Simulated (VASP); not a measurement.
# HfC (P6_3/mmc) in VASP: a series of runs

HfC is run at these levels: r2SCAN; tasks: single point.

Program: VASP 6.6.1. These are calculated values, not measurements. Logs are shortened: lines on timing, memory, paths and dates and some standing lists are left out, and cuts for length are marked.

**1. The cell of the first run**

The structure is hexagonal, space group P6_3/mmc (No. 194). The conventional cell has a = 3.343 Å, b = 3.343 Å, c = 5.203 Å, α = 90.00°, β = 90.00°, γ = 120.00°. Hf (site symmetry -6m2) has 6 C at 2.33 Å within 3.1 Å. Within 3.1 Å of C (site symmetry -3m) lie 6 Hf at 2.33 Å and 2 C at 2.60 Å.

**2. Single point, r2SCAN**

Input file POSCAR:

```
HfC
1.0
    3.3428660000      0.0000000000      0.0000000000
   -1.6714330000      2.8950070000      0.0000000000
    0.0000000000      0.0000000000      5.2027140000
Hf C
2 2
Direct
    0.6666666667      0.3333333333      0.7500000000
    0.3333333333      0.6666666667      0.2500000000
    0.0000000000      0.0000000000      0.0000000000
    0.0000000000      0.0000000000      0.5000000000
```

Input file INCAR.step1:

```
SYSTEM = HfC
PREC = Accurate
ENCUT = 660
ISMEAR = 0
SIGMA = 0.1
LREAL = .FALSE.
LASPH = .TRUE.
NELM = 120
NBANDS = 22
GGA = PE
ALGO = Normal
EDIFF = 1E-5
LWAVE = .TRUE.
LCHARG = .FALSE.
GGA_COMPAT = .FALSE.
```

Input file INCAR.step2:

```
SYSTEM = HfC
PREC = Accurate
ENCUT = 660
EDIFF = 1E-6
ISMEAR = 0
SIGMA = 0.1
LREAL = .FALSE.
LASPH = .TRUE.
NELM = 120
ALGO = Normal
ISIF = 2
LWAVE = .FALSE.
LCHARG = .FALSE.
METAGGA = R2SCAN
LMIXTAU = .TRUE.
NBANDS = 22
ISTART = 1
GGA_COMPAT = .FALSE.
```

Input file KPOINTS:

```
regular mesh
0
G
  4 4 3
  0 0 0
```

Potentials or basis: VASP PAW PBE potentials, release 64 (Hf_pv, C).

The run is started by

```console
cat potpaw_PBE.64/Hf_pv/POTCAR potpaw_PBE.64/C/POTCAR > POTCAR
cp INCAR.step1 INCAR
mpirun -np 1 vasp_std > vasp.out
cp INCAR.step2 INCAR
mpirun -np 1 vasp_std > vasp.out
```

OUTCAR:

```text
SYSTEM = HfC
   PREC = Accurate
   ENCUT = 660
   EDIFF = 1E-6
   ISMEAR = 0
   LREAL = .FALSE.
   LASPH = .TRUE.
   NELM = 120
   ISIF = 2
   METAGGA = R2SCAN
   ISTART = 1

 ion  position               nearest neighbor table
   1  0.667  0.333  0.750-   3 2.33   4 2.33   3 2.33   4 2.33   3 2.33   4 2.33   2 3.24   2 3.24
                             2 3.24   2 3.24   2 3.24   2 3.24
   2  0.333  0.667  0.250-   3 2.33   4 2.33   3 2.33   4 2.33   3 2.33   4 2.33   1 3.24   1 3.24
                             1 3.24   1 3.24   1 3.24   1 3.24
   3  0.000  0.000  0.000-   1 2.33   2 2.33   1 2.33   2 2.33   1 2.33   2 2.33
   4  0.000  0.000  0.500-   1 2.33   2 2.33   1 2.33   2 2.33   1 2.33   2 2.33

  LATTYP: Found a hexagonal cell.
 ALAT       =     3.3428660000
 C/A-ratio  =     1.5563633122

  Lattice vectors:

 A1 = (   3.3428660000,   0.0000000000,   0.0000000000)
 A2 = (  -1.6714330000,   2.8950070000,   0.0000000000)
 A3 = (   0.0000000000,   0.0000000000,   5.2027140000)

Analysis of symmetry for initial positions (statically):
=====================================================================
 Subroutine PRICEL returns:
 Original cell was already a primitive cell.

 Routine SETGRP: Setting up the symmetry group for a
 hexagonal supercell.

 Subroutine GETGRP returns: Found 24 space group operations
 (whereof 12 operations were pure point group operations)
 out of a pool of 24 trial point group operations.

The static configuration has the point symmetry D_3d.
 The point group associated with its full space group is D_6h.

Analysis of symmetry for dynamics (positions and initial velocities):
=====================================================================
 Subroutine PRICEL returns:
 Original cell was already a primitive cell.

 Routine SETGRP: Setting up the symmetry group for a
 hexagonal supercell.

 Subroutine GETGRP returns: Found 24 space group operations
 (whereof 12 operations were pure point group operations)
 out of a pool of 24 trial point group operations.

The dynamic configuration has the point symmetry D_3d.
 The point group associated with its full space group is D_6h.

 Subroutine INISYM returns: Found 24 space group operations
 (whereof 12 operations are pure point group operations),
 and found     1 'primitive' translations

----------------------------------------------------------------------------------------

                                     Primitive cell

  volume of cell :      50.3499

  direct lattice vectors                    reciprocal lattice vectors
     3.342866000  0.000000000  0.000000000     0.299144507  0.172711154  0.000000000
    -1.671433000  2.895007000  0.000000000     0.000000000  0.345422308  0.000000000
     0.000000000  0.000000000  5.202714000     0.000000000  0.000000000  0.192207375

  length of vectors
     3.342866000  3.342866106  5.202714000     0.345422319  0.345422308  0.192207375

  position of ions in fractional coordinates (direct lattice)
     0.666666667  0.333333333  0.750000000
     0.333333333  0.666666667  0.250000000
     0.000000000  0.000000000  0.000000000
     0.000000000  0.000000000  0.500000000

  ion indices of the primitive-cell ions
   primitive index   ion index
                 1           1
                 2           2
                 3           3
                 4           4

----------------------------------------------------------------------------------------

 KPOINTS: regular mesh

Automatic generation of k-mesh.
 Grid dimensions read from file:
 generate k-points for:    4    4    3

 Generating k-lattice:

  Cartesian coordinates                     Fractional coordinates (reciprocal lattice)
     0.074786127  0.043177789  0.000000000     0.250000000 -0.000000000  0.000000000
     0.000000000  0.086355577  0.000000000     0.000000000  0.250000000  0.000000000
     0.000000000  0.000000000  0.064069125     0.000000000  0.000000000  0.333333333

  Length of vectors
     0.086355580  0.086355577  0.064069125

  Shift w.r.t. Gamma in fractional coordinates (k-lattice)
     0.000000000  0.000000000  0.000000000

 Subroutine IBZKPT returns following result:
 ===========================================

 Found      8 irreducible k-points:

 Following reciprocal coordinates:
            Coordinates               Weight
  0.000000  0.000000  0.000000      1.000000
  0.250000  0.000000  0.000000      6.000000
  0.500000  0.000000  0.000000      3.000000
  0.250000  0.250000  0.000000      6.000000
  0.000000  0.000000  0.333333      2.000000
  0.250000  0.000000  0.333333     12.000000
  0.500000  0.000000  0.333333      6.000000
  0.250000  0.250000  0.333333     12.000000
   k-points           NKPTS =      8   k-points in BZ     NKDIM =      8   number of bands    NBANDS=     22
   number of dos      NEDOS =    301   number of ions     NIONS =      4
   total plane-waves  NPLWV =  37632
   dimension x,y,z NGX =    28 NGY =   28 NGZ =   48
   dimension x,y,z NGXF=    56 NGYF=   56 NGZF=   96
   ions per type =               2   2
   NGX,Y,Z   is equivalent  to a cutoff of  13.92, 13.92, 15.34 a.u.
   NGXF,Y,Z  is equivalent  to a cutoff of  27.85, 27.85, 30.68 a.u.
 SYSTEM =  HfC
   PREC   = accura    normal or accurate (medium, high low for compatibility)
   ISTART =      1    job   : 0-new  1-cont  2-samecut
   ICHARG =      0    charge: 1-file 2-atom 10-const
   ISPIN  =      1    spin polarized calculation?
   LNONCOLLINEAR =      F non collinear calculations
   LSORBIT =      F    spin-orbit coupling
   LASPH  =      T    aspherical Exc in radial PAW
   ENCUT  =  660.0 eV  48.51 Ry    6.96 a.u.   7.00  7.00 10.90*2*pi/ulx,y,z
   NELM   =    120;   NELMIN=  2; NELMDL=  0     # of ELM steps
   EDIFF  = 0.1E-05   stopping-criterion for ELM
   LREAL  =      F    real-space projection
[... 7 lines left out ...]
   TEBEG  =    0.0;   TEEND  =   0.0 temperature during run
   PSTRESS=    0.0 pullay stress
   NELECT =      28.0000    total number of electrons
   NUPDOWN=      -1.0000    fix difference up-down
   EMIN   =  10.00;   EMAX   =-10.00  energy-range for DOS
   EFERMI =   0.00;   METHOD = LEGACY
   ISMEAR =     0;   SIGMA  =   0.10  broadening in eV -4-tet -1-fermi 0-gaus
   EFERMI_NEDOS =   21; number of points for ismear=-14 and -15
   IALGO  =     38    algorithm
   IMIX   =      4    mixing-type and parameters
     AMIX     =   0.40;   BMIX     =  1.00
     AMIX_MAG =   1.60;   BMIX_MAG =  1.00
  volume/ion in A,a.u.               =      12.59        84.94
  Fermi-wavevector in a.u.,A,eV,Ry     =   1.346257  2.544057 24.659309  1.812408
  Thomas-Fermi vector in A             =   2.474104
   LORBIT       =      0    0 simple, 1 ext, 2 COOP (PROOUT), +10 PAW based schemes
   METAGGA = R2SCAN    functional components
   LHFCALC =     F    Hartree Fock is set to
   AEXX    =    0.0000 exact exchange contribution
   IVDW    =     0    specifies the selected vdW correction
   LEPSILON=     F    determine dielectric tensor
   LRPA    =     F    only Hartree local field effects (RPA)
 non-spin polarized calculation
 Gauss-broadening in eV      SIGMA  =   0.10
  energy-cutoff  :      660.00
  volume of cell :       50.35
 maximum number of plane-waves:      1961
 NGX is ok and might be reduce to    28

 number of electron      28.0000000 magnetization

 Free energy of the ion-electron system (eV)
  ---------------------------------------------------
  ext. energy  EPLUGINS =         0.00000000
  ---------------------------------------------------
  free energy    TOTEN  =      -113.79335288 eV

  energy without entropy =     -113.78793245  energy(sigma->0) =     -113.79064266

 E-fermi :   6.7328     XC(G=0): -13.1348

 val. band max:        5.9088265587   @ k =   0.2500   0.2500   0.0000
 cond. band min:       6.8306337062   @ k =   0.2500   0.2500   0.3333
 fundamental gap:      0.9218071475
 Fermi energy:         6.7328412537

 k-point     1 :       0.0000    0.0000    0.0000
  band No.  band energies     occupation
      1     -25.4621      2.00000
      2     -24.8688      2.00000
      3     -24.8688      2.00000
      4     -24.7818      2.00000
      5     -24.7818      2.00000
      6     -24.7121      2.00000
[... 14 lines left out ...]
     21      10.7341      0.00000
     22      14.9617      0.00000

 k-point     2 :       0.2500    0.0000    0.0000
  band No.  band energies     occupation
      1     -25.3253      2.00000
      2     -25.1212      2.00000
      3     -25.0000      2.00000
      4     -24.9554      2.00000
      5     -24.7987      2.00000
      6     -24.7683      2.00000
[... 14 lines left out ...]
     21      13.1621      0.00000
     22      13.3795      0.00000

 k-point     3 :       0.5000    0.0000    0.0000
  band No.  band energies     occupation
      1     -25.3706      2.00000
      2     -25.1989      2.00000
      3     -25.1254      2.00000
      4     -25.0299      2.00000
      5     -24.8865      2.00000
      6     -24.8265      2.00000
[... 14 lines left out ...]
     21      12.2451      0.00000
     22      13.1029      0.00000

 k-point     4 :       0.2500    0.2500    0.0000
  band No.  band energies     occupation
      1     -25.2916      2.00000
      2     -25.1714      2.00000
      3     -25.1292      2.00000
      4     -25.0296      2.00000
      5     -24.9422      2.00000
      6     -24.8826      2.00000
[... 14 lines left out ...]
     21      13.6373      0.00000
     22      13.8143      0.00000

 k-point     5 :       0.0000    0.0000    0.3333
  band No.  band energies     occupation
      1     -25.2849      2.00000
      2     -24.9106      2.00000
      3     -24.8470      2.00000
      4     -24.8470      2.00000
      5     -24.8035      2.00000
      6     -24.8035      2.00000
[... 14 lines left out ...]
     21      11.7112      0.00000
     22      12.7682      0.00000

 k-point     6 :       0.2500    0.0000    0.3333
  band No.  band energies     occupation
      1     -25.2804      2.00000
      2     -25.1305      2.00000
      3     -24.9864      2.00000
      4     -24.9167      2.00000
      5     -24.8383      2.00000
      6     -24.8231      2.00000
[... 14 lines left out ...]
     21      13.2261      0.00000
     22      13.3302      0.00000

 k-point     7 :       0.5000    0.0000    0.3333
  band No.  band energies     occupation
      1     -25.4183      2.00000
      2     -25.3286      2.00000
      3     -24.9798      2.00000
      4     -24.9713      2.00000
      5     -24.8782      2.00000
      6     -24.8555      2.00000
[... 14 lines left out ...]
     21      13.7194      0.00000
     22      14.2257      0.00000

 k-point     8 :       0.2500    0.2500    0.3333
  band No.  band energies     occupation
      1     -25.3023      2.00000
      2     -25.2939      2.00000
      3     -25.0990      2.00000
      4     -25.0262      2.00000
      5     -24.9018      2.00000
      6     -24.8178      2.00000
[... 14 lines left out ...]
     21      13.6580      0.00000
     22      13.9331      0.00000

------------------------ aborting loop because EDIFF is reached ----------------------------------------

  FORCE on cell =-STRESS in cart. coord.  units (eV):
  Direction    XX          YY          ZZ          XY          YZ          ZX
  --------------------------------------------------------------------------------------
  -------------------------------------------------------------------------------------
  Total       -1.9463881     -1.9463883     -0.1248306      0.0000000      0.0000000     -0.0000000
  in kB      -61.9357630    -61.9357683     -3.9722184      0.0000000      0.0000000     -0.0000000
  external PRESSURE =     -42.6145832 kB  Pullay stress =       0.0000000 kB

 VOLUME and BASIS-vectors are now :
 -----------------------------------------------------------------------------
  energy-cutoff  :      660.00
  volume of cell :       50.35
      direct lattice vectors                 reciprocal lattice vectors
     3.342866000  0.000000000  0.000000000     0.299144507  0.172711154  0.000000000
    -1.671433000  2.895007000  0.000000000     0.000000000  0.345422308  0.000000000
     0.000000000  0.000000000  5.202714000     0.000000000  0.000000000  0.192207375

 POSITION                                       TOTAL-FORCE (eV/Angst)
 -----------------------------------------------------------------------------------
      1.67143      0.96500      3.90204        -0.000000      0.000000      0.000000
     -0.00000      1.93000      1.30068         0.000000     -0.000000      0.000000
      0.00000      0.00000      0.00000         0.000000     -0.000000      0.000000
      0.00000      0.00000      2.60136         0.000000     -0.000000      0.000000
 -----------------------------------------------------------------------------------
    total drift:                               -0.000000      0.000000     -0.000000

  FREE ENERGIE OF THE ION-ELECTRON SYSTEM (eV)
  ---------------------------------------------------
  free  energy   TOTEN  =      -113.7933528782 eV

  energy  without entropy=     -113.7879324517  energy(sigma->0) =     -113.79064266
```

It took 59 s on 1 thread of Intel Xeon 8481C, shared host; peak memory 0.2 GiB.

What came out:

```yaml
Free_energy: -113.7934 eV
Pressure: -4.3 GPa
Band_gap_on_the_k_mesh: zero (bands 14 and 15 overlap by 0.83 eV)
```

Levels at points of the mesh, in eV from the Fermi level:
| k point | band 10 | band 11 | band 12 | band 13 | band 14 | band 15 | band 16 | band 17 | band 18 | band 19 |
| --- | --- | --- | --- | --- | --- | --- | --- | --- | --- | --- |
| (0.00, 0.00, 0.00) | -3.63 | -3.63 | -1.71 | -1.71 | 0.92 | 1.30 | 1.30 | 1.74 | 1.74 | 2.15 |
| (0.50, 0.00, 0.00) | -4.66 | -4.02 | -3.88 | -2.11 | -1.66 | 1.21 | 4.25 | 4.62 | 4.78 | 5.41 |

Caveat: the k points lie up to 0.54 Å⁻¹ apart, too coarse for converged energies and pressures of a metal; the PAW data sets were made with another functional, which shifts forces and pressure a little; spin-orbit coupling is left out, which moves the levels of the heavy elements.

**3. Single point, r2SCAN**

POSCAR is that of step 2.

Input file INCAR.step1:

```
PREC = Accurate
ENCUT = 660
ISMEAR = 0
SIGMA = 0.1
LREAL = F
LASPH = T
NELM = 120
NBANDS = 22
GGA = PE
ALGO = Normal
EDIFF = 1E-5
LWAVE = T
LCHARG = F
GGA_COMPAT = F
```

Input file INCAR.step2:

```
PREC = Accurate
ENCUT = 660
EDIFF = 1E-6
ISMEAR = 0
SIGMA = 0.1
LREAL = F
LASPH = T
NELM = 120
ALGO = Normal
ISIF = 2
LWAVE = F
LCHARG = F
METAGGA = R2SCAN
LMIXTAU = T
NBANDS = 22
ISTART = 1
GGA_COMPAT = F
```

Input file KPOINTS:

```
Automatic mesh
0
Gamma
  8 8 5
```

Potentials or basis: VASP PAW PBE potentials, release 64 (Hf_pv, C).

The run is started by

```console
cat potpaw_PBE.64/Hf_pv/POTCAR potpaw_PBE.64/C/POTCAR > POTCAR
cp INCAR.step1 INCAR
mpirun -np 1 vasp_std > vasp.out
cp INCAR.step2 INCAR
mpirun -np 1 vasp_std > vasp.out
```

Run time: 3.1 min. Hardware: 1 thread of Intel Xeon (Emerald Rapids), shared host; peak memory 0.22 GiB.

Results (log left out):

| Quantity | Value |
| --- | --- |
| Free energy | -113.7105 eV |
| Pressure | -4.0 GPa |
| Band gap on the k mesh | zero (bands 14 and 15 overlap by 1.36 eV) |

Stress tensor (GPa, compression positive):
```
-6.02  0.00  0.00
 0.00 -6.02  0.00
 0.00  0.00  0.13
```

Levels at points of the mesh, in eV from the Fermi level:
```csv
k point,band 10,band 11,band 12,band 13,band 14,band 15,band 16,band 17,band 18,band 19
"(0.00, 0.00, 0.00)",-3.25,-3.25,-1.32,-1.32,1.31,1.67,1.67,2.12,2.12,2.52
"(0.50, 0.00, 0.00)",-4.29,-3.64,-3.49,-1.72,-1.29,1.58,4.63,5.01,5.16,5.80
```

Caveat: the stress differs along the axes, from -6 to 0 GPa; the PAW data sets were made with another functional, which shifts forces and pressure a little; spin-orbit coupling is left out, which moves the levels of the heavy elements.

The gap in the log of VASP goes by the Fermi energy; the results here count the filled bands.